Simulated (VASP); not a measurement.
The system is Pr2F.

```xyz
3
Lattice="3.6352 0.0000 0.0000 -1.8176 3.1481 0.0000 0.0000 0.0000 8.0813" Properties=species:S:1:pos:R:3 pbc="T T T"
Pr    0.0000    0.0000    6.3276
Pr    0.0000    0.0000    1.7537
F     0.0000    0.0000    4.0407
```

The cell was generated, and may not be a known phase.

```yaml
Program: VASP 6.6.1
Task: relaxation of cell and atoms
Functional: PBE
Potentials_or_basis: VASP PAW PBE potentials, release 64 (Pr_3, F), 4f in core
Cutoff: 600 eV
k_mesh: 12 × 12 × 6
Occupations: gaussian, width 0.1 eV
Spin: no spin polarisation
```

At the start: pressure -0.4 GPa; volume 30.83 Å³/atom.

Q: Where does the relaxation end?

A: Over 7 steps the energy falls by 2.8 meV/atom and the volume is 29.89 Å³/atom (-3.1 %); space group P6/mmm (No. 191, to 0.1 Å) before and after.

Step by step:
```csv
step,energy change (eV),largest force (eV/Å),pressure (GPa),volume (Å³)
1,0.0000,0.1495,-0.41,92.48
2,-0.0041,0.1313,-0.20,91.43
3,-0.0069,0.0948,0.22,89.51
4,-0.0081,0.0187,-0.04,89.68
5,-0.0081,0.0186,-0.04,89.68
6,-0.0081,0.0138,0.10,89.63
7,-0.0084,0.0024,0.03,89.66
```

Final structure:
```yaml
crystal:
  lattice:
    - [3.60012, 0.00000, 0.00000]
    - [-1.80006, 3.11780, 0.00000]
    - [0.00000, 0.00000, 7.98753]
  atoms:
    - { symbol: Pr, position: [0.00000, 0.00000, 0.78699] }
    - { symbol: Pr, position: [0.00000, 0.00000, 0.21301] }
    - { symbol: F, position: [0.00000, 0.00000, 0.50000] }
```

Caveat: the run has no spin polarisation.

Time and hardware: the PBE cell relaxation behind this (3 atoms in its input) needed 9.8 min (wall time) on one MPI rank of Intel Xeon Platinum 8488C (Sapphire Rapids). Command: `mpirun -np 1 vasp_std > vasp.out`. The host was shared with other jobs.
